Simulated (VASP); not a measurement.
V3Os: single point with LDA

V3Os:

```
V Os
1.0
     0.00000    2.98561    2.98561
     2.98561    0.00000    2.98561
     2.98561    2.98561    0.00000
V Os
3 1
Direct
  0.25000 0.25000 0.25000
  0.75000 0.75000 0.75000
  0.50000 0.50000 0.50000
  0.00000 0.00000 0.00000
```

```
Program             : VASP 6.6.1
Task                : single point
Functional          : LDA
Potentials or basis : VASP PAW LDA potentials, release 64 (V_sv, Os)
Cutoff              : 600 eV
k mesh              : 4 × 4 × 4
Occupations         : methfessel-paxton, width 0.02 eV
Spin                : collinear spin, zero start
Starting moments    : [0.0, 0.0, 0.0, 0.0] μB
Fixed moment        : 0 μB
```

```json
{
 "Pressure": "-10.3 GPa",
 "Net moment": "0.00 μB per cell",
 "Valence electrons inside the program's atomic spheres": "V 11.70, 11.69 (each value once); Os 7.62"
}
```

It used 44 s of CPU time on 1 thread of Intel Xeon 8481C, on a shared host.

Caveat: the k points lie up to 0.46 Å⁻¹ apart; the total moment is fixed, so each spin has its own Fermi level.
